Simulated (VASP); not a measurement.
Al3GaN4: single point with PBE

Al3GaN4:

```
CELL_PARAMETERS angstrom
3.35223 0.00000 0.00000
0.00000 3.35223 0.00000
0.00000 0.00000 9.48153
ATOMIC_POSITIONS crystal
Al 0.50000 0.50000 0.25000
Al 0.00000 0.00000 0.50000
Al 0.50000 0.50000 0.75000
Ga 0.00000 0.00000 0.00000
N 0.00000 0.00000 0.25000
N 0.50000 0.50000 0.50000
N 0.00000 0.00000 0.75000
N 0.50000 0.50000 0.00000
```

```yaml
Program: VASP 6.6.1
Task: single point
Functional: PBE
Potentials_or_basis: VASP PAW PBE potentials, release 64 (Al, Ga_d, N)
Cutoff: 520 eV
k_mesh: 6 × 6 × 2
Occupations: gaussian, width 0.1 eV
Spin: no spin polarisation
```

- Pressure: -40.4 GPa
- Largest force: 0.427 eV/Å
- Band gap on the k mesh: zero (band 21 reaches 4.65 eV, above the bottom of band 22 at 4.56 eV)

Forces in eV/Å, atoms in the order of the input:
```
Al   0.000  0.000 -0.012
Al   0.000  0.000  0.000
Al   0.000  0.000  0.012
Ga   0.000  0.000  0.000
N    0.000  0.000  0.427
N    0.000  0.000  0.000
N    0.000  0.000 -0.427
N    0.000  0.000  0.000
```

Stress tensor (GPa, compression positive):
```
-40.40   0.00   0.00
  0.00 -40.40   0.00
  0.00   0.00 -40.27
```

Levels at points of the mesh, in eV from the Fermi level:
| k point | band 17 | band 18 | band 19 | band 20 | band 21 | band 22 | band 23 | band 24 | band 25 | band 26 |
| --- | --- | --- | --- | --- | --- | --- | --- | --- | --- | --- |
| (0.00, 0.00, 0.00) | -1.05 | -1.05 | -0.33 | -0.12 | -0.12 | -0.12 | 0.53 | 2.91 | 3.18 | 5.90 |
| (0.50, 0.00, 0.00) | -0.56 | -0.54 | -0.52 | -0.29 | -0.11 | 3.47 | 3.47 | 4.51 | 5.13 | 5.18 |
| (0.50, 0.50, 0.00) | -3.08 | -1.86 | -1.85 | -1.85 | -1.84 | -0.17 | 0.80 | 3.52 | 3.86 | 6.02 |
| (0.00, 0.00, 0.50) | -1.62 | -0.44 | -0.44 | -0.39 | -0.39 | 0.78 | 1.66 | 2.10 | 2.14 | 6.04 |
| (0.50, 0.00, 0.50) | -1.24 | -0.57 | -0.56 | -0.55 | -0.11 | 4.23 | 4.28 | 4.32 | 4.32 | 4.80 |
| (0.50, 0.50, 0.50) | -2.58 | -2.49 | -2.49 | -2.43 | -2.43 | 1.10 | 2.22 | 2.23 | 2.24 | 6.53 |

Wall time 72 s on 1 thread of Intel Xeon 6975P-C, on a shared host, peak memory 0.25 GiB.
